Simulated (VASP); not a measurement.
# GaP in VASP: further runs

GaP is run at these levels: PBE+D3(BJ); tasks: single point.

Everything below comes from runs of VASP 6.6.1. Logs are shortened: lines on timing, memory, paths and dates and some standing lists are left out, and cuts for length are marked.

### 1 The cell of the first run

The cell holds a slab with vacuum, 4 atoms: a = 3.881 Å, b = 3.881 Å, c = 18.294 Å, α = 90.00°, β = 90.00°, γ = 120.00°.

### 2 Single point, PBE+D3(BJ) (layers slid over each other)

File INCAR:

```
SYSTEM = GaP
ALGO     = Normal         ! electronic algorithm
DIPOL    = 0.5 0.5 0.367
EDIFF    = 1E-6           ! SCF threshold, eV
ENCUT    = 400            ! plane-wave cutoff, eV
GGA      = PE             ! functional
GGA_COMPAT= .FALSE.      
IDIPOL   = 3            
ISIF     = 2              ! what is computed and relaxed
ISMEAR   = 0              ! smearing method
IVDW     = 12             ! dispersion correction
LASPH    = .TRUE.         ! aspherical terms in the spheres
LCHARG   = .TRUE.         ! write CHGCAR
LDIPOL   = .TRUE.       
LELF     = .TRUE.         ! ELF
LREAL    = .FALSE.        ! projectors in reciprocal space
LVACPOTAV= .TRUE.       
LVHAR    = .TRUE.       
LWAVE    = .FALSE.        ! write WAVECAR
NBANDS   = 26             ! bands
NELM     = 120            ! most SCF steps
NELMDL   = -8           
PREC     = Accurate       ! precision mode
SIGMA    = 0.05           ! smearing width, eV
```

File KPOINTS:

```
k-points
0
G
  9 9 1
  0 0 0
```

File POSCAR:

```
GaP
1.0
    3.8812079030      0.0000000000      0.0000000000
   -1.9406039515      3.3612246414      0.0000000000
    0.0000000000      0.0000000000     18.2936108563
Ga P
2 2
Direct
    0.3333333333      0.6666666667      0.2676784516
    0.6666666667      0.3333333333      0.4877993156
    0.6666666667      0.3333333333      0.2459875218
    1.0000000000      0.0000000000      0.4661083859
```

Potentials or basis: VASP PAW PBE potentials, release 64 (Ga_d, P).

On the command line:

```bash
$ cat potpaw_PBE.64/Ga_d/POTCAR potpaw_PBE.64/P/POTCAR > POTCAR
$ mpirun -np 1 vasp_std > vasp.out
```

OUTCAR:

```text
SYSTEM = GaP
   EDIFF = 1E-6
   ENCUT = 400
   GGA = PE
   ISIF = 2
   ISMEAR = 0
   IVDW = 12
   LASPH = .TRUE.
   LREAL = .FALSE.
   NELM = 120
   NELMDL = -8
   PREC = Accurate
 IVDW          = 12

 ion  position               nearest neighbor table
   1  0.333  0.667  0.268-   3 2.28   3 2.28   3 2.28
   2  0.667  0.333  0.488-   4 2.28   4 2.28   4 2.28
   3  0.667  0.333  0.246-   1 2.28   1 2.28   1 2.28
   4  0.000  0.000  0.466-   2 2.28   2 2.28   2 2.28

  LATTYP: Found a hexagonal cell.
 ALAT       =     3.8812079030
 C/A-ratio  =     4.7133808117

  Lattice vectors:

 A1 = (   3.8812079030,   0.0000000000,   0.0000000000)
 A2 = (  -1.9406039515,   3.3612246414,   0.0000000000)
 A3 = (   0.0000000000,   0.0000000000,  18.2936108563)

Analysis of symmetry for initial positions (statically):
=====================================================================
 Subroutine PRICEL returns:
 Original cell was already a primitive cell.

 Routine SETGRP: Setting up the symmetry group for a
 hexagonal supercell.

 Subroutine GETGRP returns: Found  6 space group operations
 (whereof  6 operations were pure point group operations)
 out of a pool of 24 trial point group operations.

The static configuration has the point symmetry C_3v.

Analysis of symmetry for dynamics (positions and initial velocities):
=====================================================================
 Subroutine PRICEL returns:
 Original cell was already a primitive cell.

 Routine SETGRP: Setting up the symmetry group for a
 hexagonal supercell.

 Subroutine GETGRP returns: Found  6 space group operations
 (whereof  6 operations were pure point group operations)
 out of a pool of 24 trial point group operations.

The dynamic configuration has the point symmetry C_3v.

 Subroutine INISYM returns: Found  6 space group operations
 (whereof  6 operations are pure point group operations),
 and found     1 'primitive' translations

----------------------------------------------------------------------------------------

                                     Primitive cell

  volume of cell :     238.6513

  direct lattice vectors                    reciprocal lattice vectors
     3.881207903  0.000000000  0.000000000     0.257651748  0.148755306  0.000000000
    -1.940603951  3.361224641  0.000000000     0.000000000  0.297510612  0.000000000
     0.000000000  0.000000000 18.293610856     0.000000000  0.000000000  0.054663894

  length of vectors
     3.881207903  3.881207903 18.293610856     0.297510612  0.297510612  0.054663894

  position of ions in fractional coordinates (direct lattice)
     0.333333333  0.666666667  0.267678452
     0.666666667  0.333333333  0.487799316
     0.666666667  0.333333333  0.245987522
     0.000000000  0.000000000  0.466108386

  ion indices of the primitive-cell ions
   primitive index   ion index
                 1           1
                 2           2
                 3           3
                 4           4

----------------------------------------------------------------------------------------

 KPOINTS: k-points

Automatic generation of k-mesh.
 Grid dimensions read from file:
 generate k-points for:    9    9    1

 Generating k-lattice:

  Cartesian coordinates                     Fractional coordinates (reciprocal lattice)
     0.028627972  0.016528367  0.000000000     0.111111111 -0.000000000  0.000000000
     0.000000000  0.033056735  0.000000000     0.000000000  0.111111111  0.000000000
     0.000000000  0.000000000  0.054663894     0.000000000  0.000000000  1.000000000

  Length of vectors
     0.033056735  0.033056735  0.054663894

  Shift w.r.t. Gamma in fractional coordinates (k-lattice)
     0.000000000  0.000000000  0.000000000

 Subroutine IBZKPT returns following result:
 ===========================================

 Found     12 irreducible k-points:

 Following reciprocal coordinates:
            Coordinates               Weight
  0.000000  0.000000  0.000000      1.000000
  0.111111  0.000000  0.000000      6.000000
  0.222222  0.000000  0.000000      6.000000
  0.333333  0.000000  0.000000      6.000000
  0.444444  0.000000  0.000000      6.000000
  0.111111  0.111111  0.000000      6.000000
  0.222222  0.111111  0.000000     12.000000
  0.333333  0.111111  0.000000     12.000000
  0.444444  0.111111  0.000000      6.000000
  0.222222  0.222222  0.000000      6.000000
  0.333333  0.222222  0.000000     12.000000
  0.333333  0.333333  0.000000      2.000000
   k-points           NKPTS =     12   k-points in BZ     NKDIM =     12   number of bands    NBANDS=     26
   number of dos      NEDOS =    301   number of ions     NIONS =      4
   total plane-waves  NPLWV =  94080
   dimension x,y,z NGX =    28 NGY =   28 NGZ =  120
   dimension x,y,z NGXF=    56 NGYF=   56 NGZF=  240
   ions per type =               2   2
   NGX,Y,Z   is equivalent  to a cutoff of  11.99, 11.99, 10.91 a.u.
   NGXF,Y,Z  is equivalent  to a cutoff of  23.99, 23.99, 21.81 a.u.
 SYSTEM =  GaP
   PREC   = accura    normal or accurate (medium, high low for compatibility)
   ISTART =      0    job   : 0-new  1-cont  2-samecut
   ICHARG =      2    charge: 1-file 2-atom 10-const
   ISPIN  =      1    spin polarized calculation?
   LNONCOLLINEAR =      F non collinear calculations
   LSORBIT =      F    spin-orbit coupling
   LASPH  =      T    aspherical Exc in radial PAW
   ENCUT  =  400.0 eV  29.40 Ry    5.42 a.u.   6.33  6.33 29.83*2*pi/ulx,y,z
   NELM   =    120;   NELMIN=  2; NELMDL= -8     # of ELM steps
   EDIFF  = 0.1E-05   stopping-criterion for ELM
   LREAL  =      F    real-space projection
   EDIFFG = 0.1E-04   stopping-criterion for IOM
   NSW    =      0    number of steps for IOM
   IBRION =     -1    ionic relax: 0-MD 1-quasi-New 2-CG
   NFREE  =      0    steps in history (QN), initial steepest desc. (CG)
   ISIF   =      2    stress and relaxation
   ISYM   =      2    0-nonsym 1-usesym 2-fastsym
   POTIM  = 0.5000    time-step for ionic-motion
   TEBEG  =    0.0;   TEEND  =   0.0 temperature during run
   PSTRESS=    0.0 pullay stress
   NELECT =      36.0000    total number of electrons
   NUPDOWN=      -1.0000    fix difference up-down
   EMIN   =  10.00;   EMAX   =-10.00  energy-range for DOS
   EFERMI =   0.00;   METHOD = LEGACY
   ISMEAR =     0;   SIGMA  =   0.05  broadening in eV -4-tet -1-fermi 0-gaus
   EFERMI_NEDOS =   21; number of points for ismear=-14 and -15
   IALGO  =     38    algorithm
   IMIX   =      4    mixing-type and parameters
     AMIX     =   0.40;   BMIX     =  1.00
     AMIX_MAG =   1.60;   BMIX_MAG =  1.00
  volume/ion in A,a.u.               =      59.66       402.62
  Fermi-wavevector in a.u.,A,eV,Ry     =   0.871474  1.646847 10.333172  0.759467
  Thomas-Fermi vector in A             =   1.990587
   LORBIT       =      0    0 simple, 1 ext, 2 COOP (PROOUT), +10 PAW based schemes
   GGA     = PE    functional components
   LHFCALC =     F    Hartree Fock is set to
   AEXX    =    0.0000 exact exchange contribution
   IVDW    =    12    specifies the selected vdW correction
   LEPSILON=     F    determine dielectric tensor
   LRPA    =     F    only Hartree local field effects (RPA)
 non-spin polarized calculation
 Gauss-broadening in eV      SIGMA  =   0.05
  energy-cutoff  :      400.00
  volume of cell :      238.65
 maximum number of plane-waves:      4367
 NGX is ok and might be reduce to    28
   NGX = 13   NGY = 13   NGZ = 59

 number of electron      35.9999987 magnetization

 dipolmoment           0.000000      0.000000     -0.100276 electrons x Angstroem

 Free energy of the ion-electron system (eV)
  ---------------------------------------------------
  ext. energy  EPLUGINS =         0.00000000
  ---------------------------------------------------
  free energy    TOTEN  =       -16.53813658 eV

  energy without entropy =      -16.53813658  energy(sigma->0) =      -16.53813658

 E-fermi :  -1.6410     XC(G=0):  -4.2528

 val. band max:       -1.8709401600   @ k =   0.3333   0.3333   0.0000
 cond. band min:      -0.6082201300   @ k =   0.0000   0.0000   0.0000
 fundamental gap:      1.2627200300
 Fermi energy:        -1.6410279164

 k-point     1 :       0.0000    0.0000    0.0000
  band No.  band energies     occupation
      1     -16.9213      2.00000
      2     -16.7888      2.00000
      3     -16.7888      2.00000
      4     -16.7278      2.00000
      5     -16.7278      2.00000
      6     -16.3168      2.00000
[... 18 lines left out ...]
     25       3.1085      0.00000
     26       3.1085      0.00000

 k-point     2 :       0.1111    0.0000    0.0000
  band No.  band energies     occupation
      1     -16.9147      2.00000
      2     -16.7922      2.00000
      3     -16.7847      2.00000
      4     -16.7298      2.00000
      5     -16.7258      2.00000
      6     -16.3101      2.00000
[... 18 lines left out ...]
     25       3.1629      0.00000
     26       3.3149      0.00000

 k-point     3 :       0.2222    0.0000    0.0000
  band No.  band energies     occupation
      1     -16.9006      2.00000
      2     -16.7992      2.00000
      3     -16.7762      2.00000
      4     -16.7346      2.00000
      5     -16.7189      2.00000
      6     -16.2960      2.00000
[... 18 lines left out ...]
     25       3.9715      0.00000
     26       4.2776      0.00000

 k-point     4 :       0.3333    0.0000    0.0000
  band No.  band energies     occupation
      1     -16.8907      2.00000
      2     -16.8028      2.00000
      3     -16.7699      2.00000
      4     -16.7397      2.00000
      5     -16.7075      2.00000
      6     -16.2858      2.00000
[... 18 lines left out ...]
     25       4.8897      0.00000
     26       5.5592      0.00000
[... 148 lines left out ...]
      1     -16.8775      2.00000
      2     -16.8090      2.00000
      3     -16.7703      2.00000
      4     -16.7392      2.00000
      5     -16.7073      2.00000
      6     -16.2725      2.00000
[... 18 lines left out ...]
     25       4.1610      0.00000
     26       4.5951      0.00000

 k-point    11 :       0.3333    0.2222    0.0000
  band No.  band energies     occupation
      1     -16.8687      2.00000
      2     -16.8112      2.00000
      3     -16.7706      2.00000
      4     -16.7396      2.00000
      5     -16.7049      2.00000
      6     -16.2634      2.00000
[... 18 lines left out ...]
     25       4.8083      0.00000
     26       5.2454      0.00000

 k-point    12 :       0.3333    0.3333    0.0000
  band No.  band energies     occupation
      1     -16.8598      2.00000
      2     -16.8154      2.00000
      3     -16.7717      2.00000
      4     -16.7384      2.00000
      5     -16.7071      2.00000
      6     -16.2543      2.00000
[... 18 lines left out ...]
     25       5.4763      0.00000
     26       5.5950      0.00000

------------------------ aborting loop because EDIFF is reached ----------------------------------------

 Edisp (eV)   -0.71442

 E8    (eV) :    -0.3124

  FORCE on cell =-STRESS in cart. coord.  units (eV):
  Direction    XX          YY          ZZ          XY          YZ          ZX
  --------------------------------------------------------------------------------------
  -------------------------------------------------------------------------------------
  Total      -0.29366    -0.29366    -0.56101     0.00000    -0.00000     0.00000
  in kB      -1.97149    -1.97149    -3.76633     0.00000    -0.00000     0.00000
  external pressure =       -2.57 kB  Pullay stress =        0.00 kB

 VOLUME and BASIS-vectors are now :
 -----------------------------------------------------------------------------
  energy-cutoff  :      400.00
  volume of cell :      238.65
      direct lattice vectors                 reciprocal lattice vectors
     3.881207903  0.000000000  0.000000000     0.257651748  0.148755306  0.000000000
    -1.940603951  3.361224641  0.000000000     0.000000000  0.297510612  0.000000000
     0.000000000  0.000000000 18.293610856     0.000000000  0.000000000  0.054663894

 POSITION                                       TOTAL-FORCE (eV/Angst)
 -----------------------------------------------------------------------------------
     -0.00000      2.24082      4.89681        -0.000000      0.000000      0.086487
      1.94060      1.12041      8.92361        -0.000000     -0.000000     -0.052949
      1.94060      1.12041      4.50000         0.000000     -0.000000      0.027309
      0.00000      0.00000      8.52681         0.000000     -0.000000     -0.060847
 -----------------------------------------------------------------------------------
    total drift:                                0.000001     -0.000002     -0.000790

  FREE ENERGIE OF THE ION-ELECTRON SYSTEM (eV)
  ---------------------------------------------------
  free  energy   TOTEN  =       -17.2525590905 eV

  energy  without entropy=      -17.2525590905  energy(sigma->0) =      -17.25255909

 vacuum level on the upper side and lower side of the slab         2.561         3.952
```

It took 90 s on 1 thread of AMD EPYC 7R43 (Zen 3), shared host; peak memory 0.26 GiB.

Results:

| Property | Result |
| --- | --- |
| Free energy | -17.2526 eV |
| Largest force | 0.086 eV/Å |
| Band gap on the k mesh | 1.26 eV (least direct gap 1.61 eV) |
| Dispersion energy per atom | -0.179 eV |

Forces on the atoms (eV/Å):
```
Ga   0.000  0.000  0.086
Ga   0.000  0.000 -0.053
P    0.000  0.000  0.027
P    0.000  0.000 -0.061
```

Levels at points of the mesh, in eV from the valence-band top:
| k point | band 16 | band 17 | band 18 | band 19 | band 20 | band 21 |
| --- | --- | --- | --- | --- | --- | --- |
| (0.00, 0.00, 0.00) | -0.96 | -0.35 | -0.35 | 1.26 | 1.85 | 3.31 |

Caveat: the cell differs from its parent crystal (layers slid over each other).

(Part 1 of 2 ends here.)
